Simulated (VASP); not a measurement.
GaN: single point with PBE

Crystal: GaN.

```xyz
8
Lattice="-3.1800 0.0000 0.0000 -1.5900 -2.7540 0.0000 -0.9540 0.0000 10.3320" Properties=species:S:1:pos:R:3 pbc="T T T"
Ga   -1.5900   -0.9180    9.3634
Ga   -1.5900   -0.9180    4.1974
Ga   -3.1800   -1.8360    1.6144
Ga   -3.1800   -1.8360    6.7804
N    -1.5900   -0.9180    0.9686
N    -1.5900   -0.9180    6.1346
N    -3.1800   -1.8360    3.5516
N    -3.1800   -1.8360    8.7176
```

| Quantity | Value |
| --- | --- |
| Program | VASP 6.6.1 |
| Task | single point |
| Functional | PBE |
| Potentials or basis | VASP PAW PBE potentials, release 64 (Ga_d, N) |
| Cutoff | 520 eV |
| k mesh | 10 × 10 × 3 |
| Occupations | gaussian, width 0.05 eV |
| Spin | no spin polarisation |
| Dipole correction | no |
| Further INCAR settings | ALGO = Normal; EDIFF = 1e-06; NBANDS = 46 |

| Quantity | Value |
| --- | --- |
| Pressure | 6.2 GPa |
| Largest force | 1.338 eV/Å |
| Band gap on the k mesh | 1.43 eV |

Forces on the atoms (eV/Å):
```
Ga  -0.995  0.200  0.441
Ga   0.015 -0.003 -0.296
Ga   0.147 -0.334  0.170
Ga  -0.065 -0.043 -0.327
N    1.116  0.455 -0.583
N   -0.005 -0.017  0.257
N    0.060  0.036  0.317
N   -0.273 -0.294  0.021
```

Stress tensor (GPa, compression positive):
```
2.67 0.88 5.79
0.88 6.88 1.03
5.79 1.03 9.10
```

Levels at points of the mesh, in eV from the valence-band top:
```tsv
k point	band 33	band 34	band 35	band 36	band 37	band 38	band 39	band 40
(0.00, 0.00, 0.00)	-0.61	-0.37	-0.23	0.00	1.43	3.73	4.02	4.13
(0.50, 0.00, 0.00)	-2.36	-2.07	-1.58	-1.10	3.45	4.41	4.89	5.05
(0.50, 0.50, 0.00)	-2.19	-2.08	-1.37	-1.08	3.13	3.99	4.78	5.33
(0.00, 0.50, 0.00)	-2.16	-1.89	-1.73	-1.28	3.24	4.16	4.87	5.08
```

It took 15 min on 1 thread of Intel Xeon 8259CL, on a shared host, peak memory 0.53 GiB.

Caveat: the cell stands under pressure; forces of over 1 eV/Å act on the atoms, so gaps and moduli don't describe the material at rest.
